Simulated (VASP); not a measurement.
# VClO (Pmmn) in VASP: single point with LDA+U

Aim: the single point of VClO with LDA+U.

Program: VASP 6.6.1. These are calculated values, not measurements. Logs are shortened: lines on timing, memory, paths and dates and some standing lists are left out, and cuts for length are marked.

### 1 The cell of the first run

It takes space group Pmmn (No. 59, orthorhombic). Conventional cell: a = 3.300 Å, b = 3.780 Å, c = 7.910 Å, α = 90.00°, β = 90.00°, γ = 90.00°. Within 2.6 Å of V (site symmetry mm2) lie 4 O at 1.97 to 2.08 Å and 2 Cl at 2.36 Å. Cl (site symmetry mm2) has 2 V at 2.36 Å and 1 O at 2.96 Å within 3.1 Å. Within 2.7 Å of O (site symmetry mm2) lie 4 V at 1.97 to 2.08 Å and 4 O at 2.61 Å.

### 2 Single point, LDA+U, collinear spin, antiferromagnetic start

The input, INCAR:

```
SYSTEM = VClO
  PREC = Accurate
  ENCUT = 600
  EDIFF = 1E-6
  ISMEAR = 0
  SIGMA = 0.05
  LREAL = .FALSE.
  LASPH = .TRUE.
  NELM = 200
  ALGO = Normal
  ISIF = 2
  LWAVE = .FALSE.
  LCHARG = .FALSE.
  ISPIN = 2
  MAGMOM = 1.64 -1.65 0 0 0.01 0.01
  LORBIT = 11
  LMAXMIX = 4
  LDAU = .TRUE.
  LDAUTYPE = 1
  LDAUL = 2 -1 -1
  LDAUU = 5 0 0
  LDAUJ = 0.7 0 0
  LDAUPRINT = 1
  GGA = CA
  NBANDS = 39
  GGA_COMPAT = .FALSE.
```

The input, KPOINTS:

```
regular mesh
0
G
  6 5 3
  0 0 0
```

The input, POSCAR:

```
VClO
1.0
    3.2999995500      0.0000000000      0.0000000000
    0.0000000000      3.7799994900      0.0000000000
    0.0000000000      0.0000000000      7.9099989300
V Cl O
2 2 2
Direct
    0.0000000000      0.5000000000      0.1148000000
    0.5000000000      0.0000000000      0.8852000000
    0.5000000000      0.5000000000      0.3279000000
    0.0000000000      0.0000000000      0.6721000000
    0.5000000000      0.5000000000      0.9542000000
    0.0000000000      0.0000000000      0.0458000000
```

Potentials or basis: VASP PAW LDA potentials, release 64 (V_sv, Cl, O).

Command:

```sh
$ cat potpaw_LDA.64/V_sv/POTCAR potpaw_LDA.64/Cl/POTCAR potpaw_LDA.64/O/POTCAR > POTCAR
$ mpirun -np 1 vasp_std > vasp.out
```

OUTCAR:

```text
SYSTEM = VClO
   PREC = Accurate
   ENCUT = 600
   EDIFF = 1E-6
   ISMEAR = 0
   LREAL = .FALSE.
   LASPH = .TRUE.
   NELM = 200
   ISIF = 2
   ISPIN = 2
   LORBIT = 11
   GGA = CA

 ion  position               nearest neighbor table
   1  0.000  0.500  0.115-   6 1.97   6 1.97   5 2.08   5 2.08   3 2.36   3 2.36
   2  0.500  0.000  0.885-   5 1.97   5 1.97   6 2.08   6 2.08   4 2.36   4 2.36
   3  0.500  0.500  0.328-   1 2.36   1 2.36
   4  0.000  0.000  0.672-   2 2.36   2 2.36
   5  0.500  0.500  0.954-   2 1.97   2 1.97   1 2.08   1 2.08
   6  0.000  0.000  0.046-   1 1.97   1 1.97   2 2.08   2 2.08

  LATTYP: Found a simple orthorhombic cell.
 ALAT       =     3.2999995500
 B/A-ratio  =     1.1454545471
 C/A-ratio  =     2.3969696996

  Lattice vectors:

 A1 = (   3.2999995500,   0.0000000000,   0.0000000000)
 A2 = (   0.0000000000,   3.7799994900,   0.0000000000)
 A3 = (   0.0000000000,   0.0000000000,   7.9099989300)

Analysis of symmetry for initial positions (statically):
=====================================================================
 Subroutine PRICEL returns:
 Original cell was already a primitive cell.

 Routine SETGRP: Setting up the symmetry group for a
 simple orthorhombic supercell.

 Subroutine GETGRP returns: Found  8 space group operations
 (whereof  4 operations were pure point group operations)
 out of a pool of  8 trial point group operations.

The static configuration has the point symmetry C_2v.
 The point group associated with its full space group is D_2h.

Analysis of symmetry for dynamics (positions and initial velocities):
=====================================================================
 Subroutine PRICEL returns:
 Original cell was already a primitive cell.

 Routine SETGRP: Setting up the symmetry group for a
 simple orthorhombic supercell.

 Subroutine GETGRP returns: Found  8 space group operations
 (whereof  4 operations were pure point group operations)
 out of a pool of  8 trial point group operations.

The dynamic configuration has the point symmetry C_2v.
 The point group associated with its full space group is D_2h.

Analysis of structural, dynamic, and magnetic symmetry:
=====================================================================
 Subroutine PRICEL returns:
 Original cell was already a primitive cell.

 Routine SETGRP: Setting up the symmetry group for a
 simple orthorhombic supercell.

 Subroutine GETGRP returns: Found  4 space group operations
 (whereof  4 operations were pure point group operations)
 out of a pool of  8 trial point group operations.

The overall configuration has the point symmetry C_2v.

 Subroutine INISYM returns: Found  4 space group operations
 (whereof  4 operations are pure point group operations),
 and found     1 'primitive' translations

----------------------------------------------------------------------------------------

                                     Primitive cell

  volume of cell :      98.6693

  direct lattice vectors                    reciprocal lattice vectors
     3.299999550  0.000000000  0.000000000     0.303030344  0.000000000  0.000000000
     0.000000000  3.779999490  0.000000000     0.000000000  0.264550300  0.000000000
     0.000000000  0.000000000  7.909998930     0.000000000  0.000000000  0.126422267

  length of vectors
     3.299999550  3.779999490  7.909998930     0.303030344  0.264550300  0.126422267

[... 158 lines left out ...]
  o =  0.1805  v =  0.0000  0.0000  0.0000  0.0000  0.0000  0.0000  0.0000  0.0000 -1.0000  0.0000      0.0000  0.0000  0.0000  0.0000  0.0000  0.0000  0.0000  0.0000  0.0000  0.0000
  o =  0.1962  v =  0.0000  0.0000  0.0000  1.0000  0.0000  0.0000  0.0000  0.0000  0.0000  0.0000      0.0000  0.0000  0.0000  0.0000  0.0000  0.0000  0.0000  0.0000  0.0000  0.0000
  o =  0.1979  v =  0.0000  0.0000  0.0000  0.0000  0.0000  0.0000  0.0000 -0.4214  0.0000 -0.9069      0.0000  0.0000  0.0000  0.0000  0.0000  0.0000  0.0000  0.0000  0.0000  0.0000
  o =  0.2209  v =  0.0000  0.0000 -0.2278  0.0000 -0.9737  0.0000  0.0000  0.0000  0.0000  0.0000      0.0000  0.0000  0.0000  0.0000  0.0000  0.0000  0.0000  0.0000  0.0000  0.0000
  o =  0.9236  v =  0.0000  0.0000 -0.9737  0.0000  0.2278  0.0000  0.0000  0.0000  0.0000  0.0000      0.0000  0.0000  0.0000  0.0000  0.0000  0.0000  0.0000  0.0000  0.0000  0.0000
  o =  0.9293  v =  1.0000  0.0000  0.0000  0.0000  0.0000  0.0000  0.0000  0.0000  0.0000  0.0000      0.0000  0.0000  0.0000  0.0000  0.0000  0.0000  0.0000  0.0000  0.0000  0.0000

atom =   2  type =  1  l = 2

 onsite density matrix

spin component  1

  0.0435  0.0000  0.0000  0.0000  0.0000
  0.0000  0.0832  0.0000  0.0000  0.0000
  0.0000  0.0000  0.0669  0.0000  0.0609
  0.0000  0.0000  0.0000  0.1805  0.0000
  0.0000  0.0000  0.0609  0.0000  0.1696

spin component  2

  0.9293  0.0000  0.0000  0.0000  0.0000
  0.0000  0.0975  0.0000  0.0000  0.0000
  0.0000  0.0000  0.8871  0.0000 -0.1558
  0.0000  0.0000  0.0000  0.1962  0.0000
  0.0000  0.0000 -0.1558  0.0000  0.2574

 occupancies and eigenvectors

  o =  0.0386  v =  0.0000  0.0000 -0.9069  0.0000  0.4214  0.0000  0.0000  0.0000  0.0000  0.0000      0.0000  0.0000  0.0000  0.0000  0.0000  0.0000  0.0000  0.0000  0.0000  0.0000
  o =  0.0435  v =  1.0000  0.0000  0.0000  0.0000  0.0000  0.0000  0.0000  0.0000  0.0000  0.0000      0.0000  0.0000  0.0000  0.0000  0.0000  0.0000  0.0000  0.0000  0.0000  0.0000
  o =  0.0832  v =  0.0000  1.0000  0.0000  0.0000  0.0000  0.0000  0.0000  0.0000  0.0000  0.0000      0.0000  0.0000  0.0000  0.0000  0.0000  0.0000  0.0000  0.0000  0.0000  0.0000
  o =  0.0975  v =  0.0000  0.0000  0.0000  0.0000  0.0000  0.0000  1.0000  0.0000  0.0000  0.0000      0.0000  0.0000  0.0000  0.0000  0.0000  0.0000  0.0000  0.0000  0.0000  0.0000
  o =  0.1805  v =  0.0000  0.0000  0.0000 -1.0000  0.0000  0.0000  0.0000  0.0000  0.0000  0.0000      0.0000  0.0000  0.0000  0.0000  0.0000  0.0000  0.0000  0.0000  0.0000  0.0000
  o =  0.1962  v =  0.0000  0.0000  0.0000  0.0000  0.0000  0.0000  0.0000 -0.0000  1.0000 -0.0000      0.0000  0.0000  0.0000  0.0000  0.0000  0.0000  0.0000  0.0000  0.0000  0.0000
  o =  0.1979  v =  0.0000  0.0000 -0.4214  0.0000 -0.9069  0.0000  0.0000  0.0000  0.0000  0.0000      0.0000  0.0000  0.0000  0.0000  0.0000  0.0000  0.0000  0.0000  0.0000  0.0000
  o =  0.2209  v =  0.0000  0.0000  0.0000  0.0000  0.0000  0.0000  0.0000 -0.2278 -0.0000 -0.9737      0.0000  0.0000  0.0000  0.0000  0.0000  0.0000  0.0000  0.0000  0.0000  0.0000
  o =  0.9236  v =  0.0000  0.0000  0.0000  0.0000  0.0000  0.0000  0.0000 -0.9737  0.0000  0.2278      0.0000  0.0000  0.0000  0.0000  0.0000  0.0000  0.0000  0.0000  0.0000  0.0000
  o =  0.9293  v =  0.0000  0.0000  0.0000  0.0000  0.0000  1.0000  0.0000  0.0000  0.0000  0.0000      0.0000  0.0000  0.0000  0.0000  0.0000  0.0000  0.0000  0.0000  0.0000  0.0000

 number of electron      51.9999991 magnetization      -0.0000001

 Free energy of the ion-electron system (eV)
  ---------------------------------------------------
  ext. energy  EPLUGINS =         0.00000000
  ---------------------------------------------------
  free energy    TOTEN  =       -41.48345929 eV

  energy without entropy =      -41.48345929  energy(sigma->0) =      -41.48345929

 E-fermi :   3.1754     XC(G=0): -10.2486

 val. band max:        2.9263186171   @ k =   0.5000   0.4000   0.0000
 cond. band min:       5.0679290822   @ k =   0.5000   0.4000   0.3333
 fundamental gap:      2.1416104652
 Fermi energy:         3.1754403617

 spin component 1

 k-point     1 :       0.0000    0.0000    0.0000
  band No.  band energies     occupation
      1     -61.0485      1.00000
      2     -59.3060      1.00000
      3     -35.4083      1.00000
      4     -35.3989      1.00000
      5     -35.0658      1.00000
      6     -33.8808      1.00000
[... 973 lines left out ...]
     37      12.0048      0.00000
     38      12.0636      0.00000
 Fermi energy:         3.1754403617

 spin component 2

 k-point     1 :       0.0000    0.0000    0.0000
  band No.  band energies     occupation
      1     -61.0485      1.00000
      2     -59.3060      1.00000
      3     -35.4083      1.00000
      4     -35.3989      1.00000
      5     -35.0658      1.00000
      6     -33.8808      1.00000
[... 973 lines left out ...]
     37      12.0048      0.00000
     38      12.0636      0.00000
 [bands above 38 left out]

------------------------ aborting loop because EDIFF is reached ----------------------------------------

  FORCE on cell =-STRESS in cart. coord.  units (eV):
  Direction    XX          YY          ZZ          XY          YZ          ZX
  --------------------------------------------------------------------------------------
  -------------------------------------------------------------------------------------
  Total        0.5634406      0.7011636      0.1203337      0.0000000      0.0000000      0.0000000
  in kB        9.1490637     11.3853903      1.9539601      0.0000000      0.0000000      0.0000000
  external PRESSURE =       7.4961380 kB  Pullay stress =       0.0000000 kB

 VOLUME and BASIS-vectors are now :
 -----------------------------------------------------------------------------
  energy-cutoff  :      600.00
  volume of cell :       98.67
      direct lattice vectors                 reciprocal lattice vectors
     3.299999550  0.000000000  0.000000000     0.303030344  0.000000000  0.000000000
     0.000000000  3.779999490  0.000000000     0.000000000  0.264550300  0.000000000
     0.000000000  0.000000000  7.909998930     0.000000000  0.000000000  0.126422267

 POSITION                                       TOTAL-FORCE (eV/Angst)
 -----------------------------------------------------------------------------------
      0.00000      1.89000      0.90807         0.000000      0.000000     -0.099631
      1.65000      0.00000      7.00193         0.000000      0.000000      0.099632
      1.65000      1.89000      2.59369         0.000000      0.000000      0.178301
      0.00000      0.00000      5.31631         0.000000      0.000000     -0.178298
      1.65000      1.89000      7.54772         0.000000      0.000000      0.144656
      0.00000      0.00000      0.36228         0.000000      0.000000     -0.144659
 -----------------------------------------------------------------------------------
    total drift:                                0.000000      0.000000     -0.000002

  FREE ENERGIE OF THE ION-ELECTRON SYSTEM (eV)
  ---------------------------------------------------
  free  energy   TOTEN  =       -41.4834592909 eV

  energy  without entropy=      -41.4834592909  energy(sigma->0) =      -41.48345929

 total charge

# of ion       s       p       d       tot
------------------------------------------
    1        2.237   6.231   2.884  11.353
    2        2.237   6.231   2.884  11.353
    3        1.597   3.536   0.000   5.134
    4        1.597   3.536   0.000   5.134
    5        1.542   3.524   0.000   5.066
    6        1.542   3.524   0.000   5.066
--------------------------------------------------
tot         10.754  26.582   5.769  43.105

 magnetization (x)

# of ion       s       p       d       tot
------------------------------------------
    1        0.009   0.010   1.818   1.838
    2       -0.009  -0.010  -1.818  -1.838
    3        0.000   0.000   0.000   0.000
    4       -0.000  -0.000   0.000  -0.000
    5        0.001   0.006   0.000   0.007
    6       -0.001  -0.006   0.000  -0.007
--------------------------------------------------
tot         -0.000  -0.000  -0.000  -0.000
```

Wall time 3 min (1 thread of Intel Xeon 8481C, shared host); peak memory 0.3 GiB.

What came out:

```
Free energy                                           : -41.4835 eV
Pressure                                              : 0.7 GPa
Largest force                                         : 0.178 eV/Å
Band gap on the k mesh                                : 2.14 eV
Net moment                                            : 0.00 μB per cell
Site moments                                          : V +1.84, -1.84; Cl +0.00, -0.00; O +0.01, -0.01 μB
Valence electrons inside the program's atomic spheres : V 11.35; Cl 5.13; O 5.07
```

Forces on the atoms (eV/Å):
```
V    0.000  0.000 -0.100
V    0.000  0.000  0.100
Cl   0.000  0.000  0.178
Cl   0.000  0.000 -0.178
O    0.000  0.000  0.145
O    0.000  0.000 -0.145
```

Levels at points of the mesh, in eV from the valence-band top:
Spin up:
```tsv
k point	band 24	band 25	band 26	band 27	band 28	band 29
(0.00, 0.00, 0.00)	-1.54	-1.17	-0.78	3.27	3.60	4.06
(0.50, 0.00, 0.00)	-1.29	-0.43	-0.22	2.79	3.53	3.77
```
Spin down:
```
           k point  band 24  band 25  band 26  band 27  band 28  band 29
(0.00, 0.00, 0.00)    -1.54    -1.17    -0.78     3.27     3.60     4.06
(0.50, 0.00, 0.00)    -1.29    -0.43    -0.22     2.79     3.53     3.77
```

Eigenvalues of the final occupation matrices:
```
    site  spin  trace               eigenvalues
site 1 d     1   2.37  0.10 0.20 0.22 0.92 0.93
site 1 d     2   0.54  0.04 0.04 0.08 0.18 0.20
site 2 d     1   0.54  0.04 0.04 0.08 0.18 0.20
site 2 d     2   2.37  0.10 0.20 0.22 0.92 0.93
```
